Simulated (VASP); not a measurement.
# BN (P6_3/mmc) in VASP: a series of runs

The runs below take BN through elastic constants, with PBEsol.

Everything below comes from runs of VASP 6.6.1. Logs are shortened: lines on timing, memory, paths and dates and some standing lists are left out, and cuts for length are marked.

**1. The cell of the first run**

The structure is hexagonal, space group P6_3/mmc (No. 194). The conventional cell has a = 2.502 Å, b = 2.502 Å, c = 6.625 Å, α = 90.00°, β = 90.00°, γ = 120.00°. Within 1.9 Å of B (site symmetry -6m2) lie 3 N at 1.44 Å. N (site symmetry -6m2) has 3 B at 1.44 Å within 1.9 Å.

**2. Elastic constants, PBEsol**

INCAR reads:

```
SYSTEM = BN
PREC = Accurate
ENCUT = 600
EDIFF = 1E-8
ISMEAR = 0
SIGMA = 0.01
LREAL = .FALSE.
LASPH = .TRUE.
NELM = 80
ALGO = Normal
ISIF = 3
LWAVE = .FALSE.
LCHARG = .FALSE.
GGA = PS
NBANDS = 16
IBRION = 6
NFREE = 2
POTIM = 0.015
NSW = 1
```

KPOINTS reads:

```
regular mesh
0
G
  10 10 4
  0 0 0
```

POSCAR reads:

```
BN
1.0
    2.5022753937      0.0000000000      0.0000000000
   -1.2511376969      2.1670340582      0.0000000000
    0.0000000000      0.0000000000      6.6251274319
B N
2 2
Direct
    0.3333333333      0.6666666667      0.2500000000
    0.6666666667      0.3333333333      0.7500000000
    0.3333333333      0.6666666667      0.7500000000
    0.6666666667      0.3333333333      0.2500000000
```

Potentials or basis: VASP PAW PBE potentials, release 64 (B, N).

Started as:

```bash
$ cat potpaw_PBE.64/B/POTCAR potpaw_PBE.64/N/POTCAR > POTCAR
$ mpirun -np 1 vasp_std > vasp.out
```

OUTCAR:

```text
SYSTEM = BN
   PREC = Accurate
   ENCUT = 600
   EDIFF = 1E-8
   ISMEAR = 0
   LREAL = .FALSE.
   LASPH = .TRUE.
   NELM = 80
   ISIF = 3
   GGA = PS
   IBRION = 6
   NFREE = 2
   POTIM = 0.015
   NSW = 1

 ion  position               nearest neighbor table
   1  0.333  0.667  0.250-   4 1.44   4 1.44   4 1.44
   2  0.667  0.333  0.750-   3 1.44   3 1.44   3 1.44
   3  0.333  0.667  0.750-   2 1.44   2 1.44   2 1.44
   4  0.667  0.333  0.250-   1 1.44   1 1.44   1 1.44

  LATTYP: Found a hexagonal cell.
 ALAT       =     2.5022753937
 C/A-ratio  =     2.6476412023

  Lattice vectors:

 A1 = (   2.5022753937,   0.0000000000,   0.0000000000)
 A2 = (  -1.2511376969,   2.1670340582,   0.0000000000)
 A3 = (   0.0000000000,   0.0000000000,   6.6251274319)

Analysis of symmetry for initial positions (statically):
=====================================================================
 Subroutine PRICEL returns:
 Original cell was already a primitive cell.

 Routine SETGRP: Setting up the symmetry group for a
 hexagonal supercell.

 Subroutine GETGRP returns: Found 24 space group operations
 (whereof 12 operations were pure point group operations)
 out of a pool of 24 trial point group operations.

The static configuration has the point symmetry D_3d.
 The point group associated with its full space group is D_6h.

Analysis of symmetry for dynamics (positions and initial velocities):
=====================================================================
 Subroutine PRICEL returns:
 Original cell was already a primitive cell.

 Routine SETGRP: Setting up the symmetry group for a
 hexagonal supercell.

 Subroutine GETGRP returns: Found 24 space group operations
 (whereof 12 operations were pure point group operations)
 out of a pool of 24 trial point group operations.

The dynamic configuration has the point symmetry D_3d.
 The point group associated with its full space group is D_6h.

 Subroutine INISYM returns: Found 24 space group operations
 (whereof 12 operations are pure point group operations),
 and found     1 'primitive' translations

----------------------------------------------------------------------------------------

                                     Primitive cell

  volume of cell :      35.9249

  direct lattice vectors                    reciprocal lattice vectors
     2.502275394  0.000000000  0.000000000     0.399636268  0.230730107  0.000000000
    -1.251137697  2.167034058  0.000000000     0.000000000  0.461460214  0.000000000
     0.000000000  0.000000000  6.625127432     0.000000000  0.000000000  0.150940493

  length of vectors
     2.502275394  2.502275394  6.625127432     0.461460214  0.461460214  0.150940493

  position of ions in fractional coordinates (direct lattice)
     0.333333333  0.666666667  0.250000000
     0.666666667  0.333333333  0.750000000
     0.333333333  0.666666667  0.750000000
     0.666666667  0.333333333  0.250000000

  ion indices of the primitive-cell ions
   primitive index   ion index
                 1           1
                 2           2
                 3           3
                 4           4

----------------------------------------------------------------------------------------

[... 120 lines left out ...]

------------------------ aborting loop because EDIFF is reached ----------------------------------------

  FORCE on cell =-STRESS in cart. coord.  units (eV):
  Direction    XX          YY          ZZ          XY          YZ          ZX
  --------------------------------------------------------------------------------------
  -------------------------------------------------------------------------------------
  Total        0.2937041      0.2937041      0.1581750     -0.0000000      0.0000000     -0.0000000
  in kB       13.0986211     13.0986211      7.0542911     -0.0000000      0.0000000     -0.0000000
  external PRESSURE =      11.0838444 kB  Pullay stress =       0.0000000 kB
[... 95 lines left out ...]
  FREE ENERGIE OF THE ION-ELECTRON SYSTEM (eV)
  ---------------------------------------------------
  free  energy   TOTEN  =       -36.5428511081 eV

  energy  without entropy=      -36.5428511081  energy(sigma->0) =      -36.54285111

[... ionic steps 4 to 18 ...]

--------------------------------------- Ionic step       19  -------------------------------------------

 number of electron      15.9999999 magnetization

------------------------ aborting loop because EDIFF is reached ----------------------------------------
[... 71 lines left out ...]
--------------------------------------- Ionic step       21  -------------------------------------------

 number of electron      15.9999999 magnetization

 Free energy of the ion-electron system (eV)
  ---------------------------------------------------
  ext. energy  EPLUGINS =         0.00000000
  ---------------------------------------------------
  free energy    TOTEN  =       -36.56977540 eV

  energy without entropy =      -36.56977540  energy(sigma->0) =      -36.56977540

 E-fermi :   2.4194     XC(G=0): -10.3230

 val. band max:        2.2618929522   @ k =   0.3000   0.3000   0.0000
 cond. band min:       6.3833971050   @ k =   0.5000   0.0000   0.0000
 fundamental gap:      4.1215041528
 Fermi energy:         2.4193576421

 k-point     1 :       0.0000    0.0000    0.0000
  band No.  band energies     occupation
      1     -15.5588      2.00000
      2     -15.2499      2.00000
      3      -4.0979      2.00000
      4      -1.8943      2.00000
      5       0.9136      2.00000
      6       0.9136      2.00000
[... 433 lines left out ...]
      3      -6.3756      2.00000
      4      -6.3197      2.00000
      5      -2.4147      2.00000
      6      -2.3626      2.00000
[... 8 lines left out ...]
     15      17.3811      0.00000
     16      20.2982      0.00000

 [... further k-points ...]

------------------------ aborting loop because EDIFF is reached ----------------------------------------

  FORCE on cell =-STRESS in cart. coord.  units (eV):
  Direction    XX          YY          ZZ          XY          YZ          ZX
  --------------------------------------------------------------------------------------
  -------------------------------------------------------------------------------------
  Total        0.2928588      0.2928588      0.1548596     -0.0000000      0.0000000     -0.0000000
  in kB       13.0609192     13.0609192      6.9064314     -0.0000000      0.0000000     -0.0000000
  external PRESSURE =      11.0094232 kB  Pullay stress =       0.0000000 kB
[... 19 lines left out ...]
  FREE ENERGIE OF THE ION-ELECTRON SYSTEM (eV)
  ---------------------------------------------------
  free  energy   TOTEN  =       -36.5697754019 eV

  energy  without entropy=      -36.5697754019  energy(sigma->0) =      -36.56977540

 INTERNAL STRAIN TENSORS FROM STRAINED CELLS
 ============================================

 INTERNAL STRAIN TENSOR FOR ION    1 for displacements in x,y,z  (eV/Angst):
          X           Y           Z          XY          YZ          ZX
  --------------------------------------------------------------------------------
  x     0.00000    -0.00000    -0.00000   -13.23453     0.00000     0.00000
  y   -13.27718    13.32586     0.00000    -0.00010    -0.00007    -0.00003
  z     0.00000     0.00000     0.00000    -0.00000     0.00106     0.00000

 INTERNAL STRAIN TENSORS FROM DISPLACED ATOMS
 ============================================

 INTERNAL STRAIN TENSOR FOR ION    1 for displacements in x,y,z  (eV/Angst):
          X           Y           Z          XY          YZ          ZX
  --------------------------------------------------------------------------------
  x     0.00000    -0.00000    -0.00000   -13.25219     0.00000     0.00000
  y   -13.25219    13.25219     0.00000    -0.00000     0.00000     0.00000
  z    -0.00000     0.00000     0.00000    -0.00000     0.00000     0.00000

 INTERNAL STRAIN TENSOR FOR ION    4 for displacements in x,y,z  (eV/Angst):
          X           Y           Z          XY          YZ          ZX
  --------------------------------------------------------------------------------
  x    -0.00000     0.00000     0.00000    13.42598     0.00000     0.00000
  y    13.42598   -13.42598     0.00000     0.00000     0.00000     0.00000
  z     0.00000    -0.00000     0.00000     0.00000    -0.00000    -0.00000

 Eigenvectors and eigenvalues of the dynamical matrix
 ----------------------------------------------------

   1 f  =   40.963414 THz   257.380722 2PiTHz 1366.392419 cm-1   169.410992 meV
             X         Y         Z           dx          dy          dz
     -0.000000  1.444689  1.656282    -0.407210    0.341075    0.000000
      1.251138  0.722345  4.968846    -0.407210    0.341075   -0.000000
     -0.000000  1.444689  4.968846     0.357811   -0.299699   -0.000000
      1.251138  0.722345  1.656282     0.357811   -0.299699    0.000000
[... 71 lines left out ...]
  12 f/i=    0.000828 THz     0.005201 2PiTHz    0.027614 cm-1     0.003424 meV
             X         Y         Z           dx          dy          dz
     -0.000000  1.444689  1.656282     0.443347   -0.145916   -0.000000
      1.251138  0.722345  4.968846     0.443347   -0.145916   -0.000000
     -0.000000  1.444689  4.968846     0.504555   -0.166061   -0.000000
      1.251138  0.722345  1.656282     0.504555   -0.166061   -0.000000

--------------------------------------------------------------------------------------------------------

 ELASTIC MODULI CONTR FROM IONIC RELAXATION (kBar)
 Direction    XX          YY          ZZ          XY          YZ          ZX
 --------------------------------------------------------------------------------
 XX        -390.5630    390.5630     -0.0000      0.0000     -0.0000      0.0000
 YY         390.5630   -390.5630      0.0000      0.0000      0.0000     -0.0000
 ZZ          -0.0000      0.0000     -0.0000      0.0000      0.0000     -0.0000
 XY           0.0000      0.0000      0.0000   -390.5630      0.0000     -0.0000
 YZ          -0.0000      0.0000      0.0000      0.0000     -0.0000      0.0000
 ZX           0.0000     -0.0000     -0.0000     -0.0000      0.0000     -0.0000
 --------------------------------------------------------------------------------

 TOTAL ELASTIC MODULI (kBar)
 Direction    XX          YY          ZZ          XY          YZ          ZX
 --------------------------------------------------------------------------------
 XX        8829.0270   2083.3599     16.5991     -0.0000     -0.0000      0.0000
 YY        2083.3599   8829.0270     16.5991     -0.0000      0.0000     -0.0000
 ZZ          16.5991     16.5991    219.1502     -0.0000     -0.0000      0.0000
 XY          -0.0000     -0.0000     -0.0000   3372.8335      0.0000      0.0000
 YZ          -0.0000      0.0000     -0.0000      0.0000     40.3750     -0.0000
 ZX           0.0000      0.0000      0.0000      0.0000     -0.0000     40.3767
 --------------------------------------------------------------------------------
```

Run time: 6.2 min. Hardware: 1 thread of Intel Xeon 6975P-C (Granite Rapids), shared host; peak memory 0.31 GiB.

What came out:

| Property | Result |
| --- | --- |
| Voigt bulk modulus | 247 GPa |
| Highest phonon frequency at Γ, LO-TO splitting left out | 1366 cm⁻¹ |

Phonon frequencies in cm⁻¹ (negative: imaginary):
```csv
q point,frequencies
"(0.000, 0.000, 0.000)",0 0 0 45 45 104 741 792 1366 1366 1366 1366
```

Elastic tensor in Voigt notation (GPa, in the Cartesian axes of the cell as first typed):
```
884 210   3   0   0   0
210 884   3   0   0   0
  3   3  23   0   0   0
  0   0   0   4   0   0
  0   0   0   0   4   0
  0   0   0   0   0 337
```

Clamped-ion elastic tensor (GPa):
```
923 171   3   0   0   0
171 923   3   0   0   0
  3   3  23   0   0   0
  0   0   0   4   0   0
  0   0   0   0   4   0
  0   0   0   0   0 376
```

Pressure term: the pressures along x, y and z are 1.3, 1.3 and 0.71 GPa, from OUTCAR's first "in kB" line. With IBRION = 6, VASP's tables follow a convention in which the nine constants of the upper-left block (C11, C12, …, C33) lack the cell's pressure, while stability, moduli and sound speeds follow from the slopes of stress against strain, which include it. So each of those nine had the mean of the pressures along its two axes added, and the others, such as C44, are unchanged. For a stress that isn't hydrostatic this is approximate, and the constants may still be off by about 0.6 GPa. That makes C11 884 GPa in place of 883, and the Voigt bulk modulus 247 GPa in place of 246. The table in the OUTCAR excerpt is as VASP printed it.

Caveat: the cell is under stress, which shifts elastic constants; the PAW data sets were made with another functional, which shifts forces and pressure a little; this functional lacks dispersion, which binds the layers, so the pressure and a relaxed spacing across them are unreliable.

**3. Elastic constants, PBEsol**

This run uses another cell than the first one, of 9.53 Å³/atom.

INCAR reads:

```
SYSTEM = BN
ALGO     = Normal         ! electronic algorithm
EDIFF    = 1E-8           ! SCF threshold, eV
ENCUT    = 600            ! plane-wave cutoff, eV
GGA      = PS             ! functional
IBRION   = 6              ! ionic algorithm
ISIF     = 3              ! what is computed and relaxed
ISMEAR   = 0              ! smearing method
LASPH    = .True.         ! aspherical terms in the spheres
LCHARG   = .False.        ! write CHGCAR
LREAL    = .False.        ! projectors in reciprocal space
LWAVE    = .False.        ! write WAVECAR
NBANDS   = 16             ! bands
NELM     = 100            ! most SCF steps
NFREE    = 2            
NSW      = 1              ! ionic steps
POTIM    = 0.015          ! step
PREC     = Accurate       ! precision mode
SIGMA    = 0.01           ! smearing width, eV
```

KPOINTS reads:

```
k-points
0
Gamma
  10 10 4
  0 0 0
```

POSCAR reads:

```
BN
1.0
    2.5043523884      0.0000000000      0.0000000000
   -1.2521761942      2.1688327884      0.0000000000
    0.0000000000      0.0000000000      7.0159738244
B N
2 2
Direct
    0.3333333333      0.6666666667      0.2500000000
    0.6666666667      0.3333333333      0.7500000000
    0.3333333333      0.6666666667      0.7500000000
    0.6666666667      0.3333333333      0.2500000000
```

Potentials or basis: VASP PAW PBE potentials, release 64 (B, N).

Started as:

```bash
$ cat potpaw_PBE.64/B/POTCAR potpaw_PBE.64/N/POTCAR > POTCAR
$ mpirun -np 1 vasp_std > vasp.out
```

Run time: 7.3 min. Hardware: 1 thread of Intel Xeon 6975P-C (Granite Rapids), shared host; peak memory 0.31 GiB.

Results (log left out):

```yaml
Voigt_bulk_modulus: 230 GPa
Highest_phonon_frequency_at_Γ_LO-TO_splitting_left_out: 1362 cm⁻¹
```

Phonon frequencies in cm⁻¹ (negative: imaginary):
```
              q point                                 frequencies
(0.000, 0.000, 0.000)  0 0 0 32 32 66 755 794 1362 1362 1362 1362
```

Elastic tensor in Voigt notation (GPa, in the Cartesian axes of the cell as first typed):
```
832 195   1   0   0   0
195 832   1   0   0   0
  1   1   9   0   0   0
  0   0   0   2   0   0
  0   0   0   0   2   0
  0   0   0   0   0 319
```

Clamped-ion elastic tensor (GPa):
```
867 160   1   0   0   0
160 867   1   0   0   0
  1   1   9   0   0   0
  0   0   0   2   0   0
  0   0   0   0   2   0
  0   0   0   0   0 354
```

Pressure term: here the pressures along x, y and z are 0.29, 0.29 and −0.23 GPa, so each of the nine constants of the upper-left block (C11, C12, …, C33) had the mean of the pressures along its two axes added. For a stress that isn't hydrostatic this is approximate, and the constants may still be off by about 0.52 GPa.

Caveat: the PAW data sets were made with another functional, which shifts forces and pressure a little; this functional lacks dispersion, which binds the layers, so the pressure and a relaxed spacing across them are unreliable.
